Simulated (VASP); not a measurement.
# MnC2 (Cmcm) in VASP: single point with PBE

Aim: the single point of MnC2 with PBE.

All numbers are computed with VASP 6.6.1; they aren't measurements. Logs are shortened: lines on timing, memory, paths and dates and some standing lists are left out, and cuts for length are marked.

## 1. The cell of the first run

Symmetry: Cmcm, No. 63, orthorhombic system. The conventional cell has a = 3.006 Å, b = 5.207 Å, c = 11.714 Å, α = 90.00°, β = 90.00°, γ = 90.00°. Within 2.5 Å of Mn (site symmetry m2m) lie 6 C at 1.90 Å. C (site symmetry m) has 1 C at 1.57 Å and 3 Mn at 1.90 Å within 2.1 Å.

## 2. Single point, PBE

Input file INCAR:

```
ALGO = Normal
EDIFF = 1E-7
ENCUT = 520
GGA = PE
ISIF = 2
ISMEAR = 0
LASPH = T
LCHARG = T
LELF = T
LREAL = F
LVHAR = T
LWAVE = F
NBANDS = 54
NELM = 60
PREC = Accurate
SIGMA = 0.2
```

Input file KPOINTS:

```
k-points
0
Gamma
  8 4 2
```

Input file POSCAR:

```
MnC2
1.0
    1.5030726914     -2.6035765544      0.0000000000
    4.5092180742      2.6035765544      0.0000000000
    0.0000000000      0.0000000000     11.7135202121
Mn C
4 8
Direct
    0.8752065552      0.0415978149      0.7500000000
    0.3752065552      0.5415978149      0.7500000000
    0.6247934448      0.4584021851      0.2500000000
    0.1247934448      0.9584021851      0.2500000000
    0.6247996474      0.1250667842      0.1830250766
    0.1247996474      0.6250667842      0.1830250766
    0.6247996474      0.1250667842      0.3169749234
    0.1247996474      0.6250667842      0.3169749234
    0.8752003526      0.3749332158      0.8169749234
    0.3752003526      0.8749332158      0.8169749234
    0.8752003526      0.3749332158      0.6830250766
    0.3752003526      0.8749332158      0.6830250766
```

Potentials or basis: VASP PAW PBE potentials, release 64 (Mn_pv, C).

Command:

```
cat potpaw_PBE.64/Mn_pv/POTCAR potpaw_PBE.64/C/POTCAR > POTCAR
mpirun -np 1 vasp_std > vasp.out
```

OUTCAR:

```text
EDIFF = 1E-7
   ENCUT = 520
   GGA = PE
   ISIF = 2
   ISMEAR = 0
   LASPH = T
   LREAL = F
   NELM = 60
   PREC = Accurate

 ion  position               nearest neighbor table
   1  0.875  0.042  0.750-  10 1.90  12 1.90   9 1.90  11 1.90  10 1.90  12 1.90   2 3.01   2 3.01
                             2 3.01   2 3.01
   2  0.375  0.542  0.750-   9 1.90  11 1.90  10 1.90  12 1.90  11 1.90   9 1.90   1 3.01   1 3.01
                             1 3.01   1 3.01
   3  0.625  0.458  0.250-   6 1.90   8 1.90   5 1.90   7 1.90   6 1.90   8 1.90   4 3.01   4 3.01
                             4 3.01   4 3.01
   4  0.125  0.958  0.250-   5 1.90   7 1.90   6 1.90   8 1.90   7 1.90   5 1.90   3 3.01   3 3.01
                             3 3.01   3 3.01
   5  0.625  0.125  0.183-   7 1.57   4 1.90   3 1.90   4 1.90
   6  0.125  0.625  0.183-   8 1.57   3 1.90   4 1.90   3 1.90
   7  0.625  0.125  0.317-   5 1.57   4 1.90   3 1.90   4 1.90
   8  0.125  0.625  0.317-   6 1.57   3 1.90   4 1.90   3 1.90
   9  0.875  0.375  0.817-  11 1.57   2 1.90   1 1.90   2 1.90
  10  0.375  0.875  0.817-  12 1.57   1 1.90   2 1.90   1 1.90
  11  0.875  0.375  0.683-   9 1.57   2 1.90   1 1.90   2 1.90
  12  0.375  0.875  0.683-  10 1.57   1 1.90   2 1.90   1 1.90

  LATTYP: Found a simple monoclinic cell.
 ALAT       =     3.0062997838
 B/A-ratio  =     3.8963247362
 C/A-ratio  =     1.7319915036
 COS(beta)  =    -0.0000593050

  Lattice vectors:

 A1 = (   1.5030726914,  -2.6035765544,   0.0000000000)
 A2 = (   0.0000000000,   0.0000000000, -11.7135202121)
 A3 = (   4.5092180742,   2.6035765544,   0.0000000000)

Analysis of symmetry for initial positions (statically):
=====================================================================
 Subroutine PRICEL returns following result:

  LATTYP: Found a base centered orthorhombic cell.
 ALAT       =     3.0061453828
 B/A-ratio  =     1.7321694215
 C/A-ratio  =     3.8965248584

  Lattice vectors:

 A1 = (   1.5030726914,  -2.6035765544,   0.0000000000)
 A2 = (   1.5030726914,   2.6035765544,   0.0000000000)
 A3 = (   0.0000000000,   0.0000000000,  11.7135202121)

   2 primitive cells build up your supercell.

 Routine SETGRP: Setting up the symmetry group for a
 simple monoclinic supercell.

 Subroutine GETGRP returns: Found  4 space group operations
 (whereof  2 operations were pure point group operations)
 out of a pool of  4 trial point group operations.

The static configuration has the point symmetry S_2 .
 The point group associated with its full space group is C_2h.

Analysis of symmetry for dynamics (positions and initial velocities):
=====================================================================
 Subroutine PRICEL returns following result:

  LATTYP: Found a base centered orthorhombic cell.
 ALAT       =     3.0061453828
 B/A-ratio  =     1.7321694215
 C/A-ratio  =     3.8965248584

  Lattice vectors:

 A1 = (   1.5030726914,  -2.6035765544,   0.0000000000)
 A2 = (   1.5030726914,   2.6035765544,   0.0000000000)
 A3 = (   0.0000000000,   0.0000000000,  11.7135202121)

   2 primitive cells build up your supercell.

 Routine SETGRP: Setting up the symmetry group for a
 simple monoclinic supercell.

 Subroutine GETGRP returns: Found  4 space group operations
 (whereof  2 operations were pure point group operations)
 out of a pool of  4 trial point group operations.

The dynamic configuration has the point symmetry S_2 .
 The point group associated with its full space group is C_2h.

 Subroutine INISYM returns: Found  4 space group operations
 (whereof  2 operations are pure point group operations),
 and found     2 'primitive' translations

----------------------------------------------------------------------------------------

                                     Primitive cell

  volume of cell :      91.6786

  direct lattice vectors                    reciprocal lattice vectors
     1.503072691 -2.603576554  0.000000000     0.332651909 -0.192043518  0.000000000
     1.503072691  2.603576554  0.000000000     0.332651909  0.192043518  0.000000000
     0.000000000  0.000000000 11.713520212     0.000000000  0.000000000  0.085371432

  length of vectors
     3.006299784  3.006299784 11.713520212     0.384106763  0.384106763  0.085371432

  position of ions in fractional coordinates (direct lattice)
     0.916804370  0.083195630  0.750000000
     0.083195630  0.916804370  0.250000000
     0.749866432  0.250133568  0.183025077
     0.749866432  0.250133568  0.316974923
     0.250133568  0.749866432  0.816974923
     0.250133568  0.749866432  0.683025077

  ion indices of the primitive-cell ions
   primitive index   ion index
                 1           1
                 2           4
                 3           5
                 4           7
                 5           9
                 6          11

----------------------------------------------------------------------------------------

 KPOINTS: k-points

Automatic generation of k-mesh.
 Grid dimensions read from file:
 generate k-points for:    8    4    2

 Generating k-lattice:

  Cartesian coordinates                     Fractional coordinates (reciprocal lattice)
     0.020790744 -0.036008160  0.000000000     0.125000000  0.000000000  0.000000000
     0.041581489  0.024005440  0.000000000     0.000000000  0.250000000  0.000000000
     0.000000000  0.000000000  0.042685716     0.000000000  0.000000000  0.500000000

  Length of vectors
     0.041579353  0.048013345  0.042685716

  Shift w.r.t. Gamma in fractional coordinates (k-lattice)
     0.000000000  0.000000000  0.000000000

 Subroutine IBZKPT returns following result:
 ===========================================

 Found     36 irreducible k-points:

 Following reciprocal coordinates:
            Coordinates               Weight
  0.000000  0.000000  0.000000      1.000000
  0.125000 -0.000000  0.000000      2.000000
  0.250000 -0.000000  0.000000      2.000000
  0.375000 -0.000000  0.000000      2.000000
  0.500000 -0.000000  0.000000      1.000000
 -0.000000  0.250000  0.000000      2.000000
[... 16 lines left out ...]
  0.500000 -0.000000  0.500000      1.000000
 -0.000000  0.250000  0.500000      2.000000
 [... further k-points ...]
   k-points           NKPTS =     36   k-points in BZ     NKDIM =     36   number of bands    NBANDS=     54
   number of dos      NEDOS =    301   number of ions     NIONS =     12
   total plane-waves  NPLWV =  86400
   dimension x,y,z NGX =    24 NGY =   40 NGZ =   90
   dimension x,y,z NGXF=    48 NGYF=   80 NGZF=  180
   ions per type =               4   8
   NGX,Y,Z   is equivalent  to a cutoff of  13.27, 12.77, 12.77 a.u.
   NGXF,Y,Z  is equivalent  to a cutoff of  26.54, 25.54, 25.55 a.u.
 SYSTEM =  unknown system
   PREC   = accura    normal or accurate (medium, high low for compatibility)
   ISTART =      0    job   : 0-new  1-cont  2-samecut
   ICHARG =      2    charge: 1-file 2-atom 10-const
   ISPIN  =      1    spin polarized calculation?
   LNONCOLLINEAR =      F non collinear calculations
   LSORBIT =      F    spin-orbit coupling
   LASPH  =      T    aspherical Exc in radial PAW
   ENCUT  =  520.0 eV  38.22 Ry    6.18 a.u.   5.59  9.68 21.78*2*pi/ulx,y,z
   NELM   =     60;   NELMIN=  2; NELMDL= -5     # of ELM steps
   EDIFF  = 0.1E-06   stopping-criterion for ELM
   LREAL  =      F    real-space projection
   EDIFFG = 0.1E-05   stopping-criterion for IOM
   NSW    =      0    number of steps for IOM
   IBRION =     -1    ionic relax: 0-MD 1-quasi-New 2-CG
   NFREE  =      0    steps in history (QN), initial steepest desc. (CG)
   ISIF   =      2    stress and relaxation
   ISYM   =      2    0-nonsym 1-usesym 2-fastsym
   POTIM  = 0.5000    time-step for ionic-motion
   TEBEG  =    0.0;   TEEND  =   0.0 temperature during run
   PSTRESS=    0.0 pullay stress
   NELECT =      84.0000    total number of electrons
   NUPDOWN=      -1.0000    fix difference up-down
   EMIN   =  10.00;   EMAX   =-10.00  energy-range for DOS
   EFERMI =   0.00;   METHOD = LEGACY
   ISMEAR =     0;   SIGMA  =   0.20  broadening in eV -4-tet -1-fermi 0-gaus
   EFERMI_NEDOS =   21; number of points for ismear=-14 and -15
   IALGO  =     38    algorithm
   IMIX   =      4    mixing-type and parameters
     AMIX     =   0.40;   BMIX     =  1.00
     AMIX_MAG =   1.60;   BMIX_MAG =  1.00
  volume/ion in A,a.u.               =      15.28       103.11
  Fermi-wavevector in a.u.,A,eV,Ry     =   1.262027  2.384885 21.670167  1.592712
  Thomas-Fermi vector in A             =   2.395456
   LORBIT       =      0    0 simple, 1 ext, 2 COOP (PROOUT), +10 PAW based schemes
   GGA     = PE    functional components
   LHFCALC =     F    Hartree Fock is set to
   AEXX    =    0.0000 exact exchange contribution
   IVDW    =     0    specifies the selected vdW correction
   LEPSILON=     F    determine dielectric tensor
   LRPA    =     F    only Hartree local field effects (RPA)
 non-spin polarized calculation
 Gauss-broadening in eV      SIGMA  =   0.20
  energy-cutoff  :      520.00
  volume of cell :      183.36
 maximum number of plane-waves:      4983
 NGX is ok and might be reduce to    24
   NGX = 11   NGY = 19   NGZ = 43

 number of electron      84.0000025 magnetization

 Free energy of the ion-electron system (eV)
  ---------------------------------------------------
  ext. energy  EPLUGINS =         0.00000000
  ---------------------------------------------------
  free energy    TOTEN  =       -93.69836778 eV

  energy without entropy =      -93.54310207  energy(sigma->0) =      -93.62073492

 E-fermi :   1.3438     XC(G=0):  -8.7233

 val. band max:        1.3027655901   @ k =   0.1250   0.2500   0.0000
 cond. band min:       1.3754425681   @ k =   0.1250  -0.0000   0.0000
 fundamental gap:      0.0726769781
 Fermi energy:         1.3437805481

 k-point     1 :       0.0000    0.0000    0.0000
  band No.  band energies     occupation
      1     -47.3549      2.00000
      2     -47.3549      2.00000
      3     -47.2725      2.00000
      4     -47.2725      2.00000
      5     -47.2439      2.00000
      6     -47.2439      2.00000
[... 46 lines left out ...]
     53       6.1937      0.00000
     54       6.2033      0.00000

 k-point     2 :       0.1250   -0.0000    0.0000
  band No.  band energies     occupation
      1     -47.3500      2.00000
      2     -47.3499      2.00000
      3     -47.2827      2.00000
      4     -47.2826      2.00000
      5     -47.2570      2.00000
      6     -47.2570      2.00000
[... 46 lines left out ...]
     53       5.7478      0.00000
     54       5.7509      0.00000

 k-point     3 :       0.2500   -0.0000    0.0000
  band No.  band energies     occupation
      1     -47.3382      2.00000
      2     -47.3382      2.00000
      3     -47.3046      2.00000
      4     -47.3046      2.00000
      5     -47.2892      2.00000
      6     -47.2892      2.00000
[... 46 lines left out ...]
     53       4.6090      0.00000
     54       4.6161      0.00000
[... 1084 lines left out ...]
 k-point    23 :       0.5000   -0.0000    0.5000
  band No.  band energies     occupation
      1     -47.3415      2.00000
      2     -47.3415      2.00000
      3     -47.3415      2.00000
      4     -47.3415      2.00000
      5     -47.2861      2.00000
      6     -47.2861      2.00000
[... 46 lines left out ...]
     53       3.9703      0.00000
     54       3.9703      0.00000

 k-point    24 :      -0.0000    0.2500    0.5000
  band No.  band energies     occupation
      1     -47.3377      2.00000
      2     -47.3377      2.00000
      3     -47.2683      2.00000
      4     -47.2683      2.00000
      5     -47.2541      2.00000
      6     -47.2541      2.00000
[... 46 lines left out ...]
     53       5.6379      0.00000
     54       5.6384      0.00000

 [... further k-points ...]

------------------------ aborting loop because EDIFF is reached ----------------------------------------

  FORCE on cell =-STRESS in cart. coord.  units (eV):
  Direction    XX          YY          ZZ          XY          YZ          ZX
  --------------------------------------------------------------------------------------
  -------------------------------------------------------------------------------------
  Total        0.3115961      0.1757562      1.0458976      0.1135446      0.0000000      0.0000000
  in kB        2.7227319      1.5357605      9.1390701      0.9921547      0.0000000      0.0000000
  external PRESSURE =       4.4658542 kB  Pullay stress =       0.0000000 kB

 VOLUME and BASIS-vectors are now :
 -----------------------------------------------------------------------------
  energy-cutoff  :      520.00
  volume of cell :      183.36
      direct lattice vectors                 reciprocal lattice vectors
     1.503072691 -2.603576554  0.000000000     0.166325954 -0.288065276  0.000000000
     4.509218074  2.603576554  0.000000000     0.166325954  0.096021759  0.000000000
     0.000000000  0.000000000 11.713520212     0.000000000  0.000000000  0.085371432

 POSITION                                       TOTAL-FORCE (eV/Angst)
 -----------------------------------------------------------------------------------
      1.50307     -2.17036      8.78514         0.068996      0.040161     -0.000000
      3.00615      0.43321      8.78514         0.068996      0.040161     -0.000000
      3.00615     -0.43321      2.92838        -0.068996     -0.040161      0.000000
      4.50922      2.17036      2.92838        -0.068996     -0.040161      0.000000
      1.50307     -1.30109      2.14387         0.033657      0.019433     -0.186484
      3.00615      1.30248      2.14387         0.033657      0.019433     -0.186484
      1.50307     -1.30109      3.71289         0.033657      0.019433      0.186484
      3.00615      1.30248      3.71289         0.033657      0.019433      0.186484
      3.00615     -1.30248      9.56965        -0.033657     -0.019433      0.186484
      4.50922      1.30109      9.56965        -0.033657     -0.019433      0.186484
      3.00615     -1.30248      8.00063        -0.033657     -0.019433     -0.186484
      4.50922      1.30109      8.00063        -0.033657     -0.019433     -0.186484
 -----------------------------------------------------------------------------------
    total drift:                                0.000000     -0.000000      0.000000

  FREE ENERGIE OF THE ION-ELECTRON SYSTEM (eV)
  ---------------------------------------------------
  free  energy   TOTEN  =       -93.6983677758 eV

  energy  without entropy=      -93.5431020663  energy(sigma->0) =      -93.62073492
```

It took 4.4 min on 1 thread of Intel Xeon Platinum 8488C (Sapphire Rapids), shared host; peak memory 0.44 GiB.

Results:

- Free energy: -93.6984 eV
- Pressure: 0.4 GPa
- Largest force: 0.190 eV/Å
- Band gap on the k mesh: zero (bands 42 and 43 overlap by 1.79 eV)

Forces in eV/Å, atoms in the order of the input:
```
Mn   0.069  0.040  0.000
Mn   0.069  0.040  0.000
Mn  -0.069 -0.040  0.000
Mn  -0.069 -0.040  0.000
C    0.034  0.019 -0.186
C    0.034  0.019 -0.186
C    0.034  0.019  0.186
C    0.034  0.019  0.186
C   -0.034 -0.019  0.186
C   -0.034 -0.019  0.186
C   -0.034 -0.019 -0.186
C   -0.034 -0.019 -0.186
```

Caveat: the run has no spin polarisation.
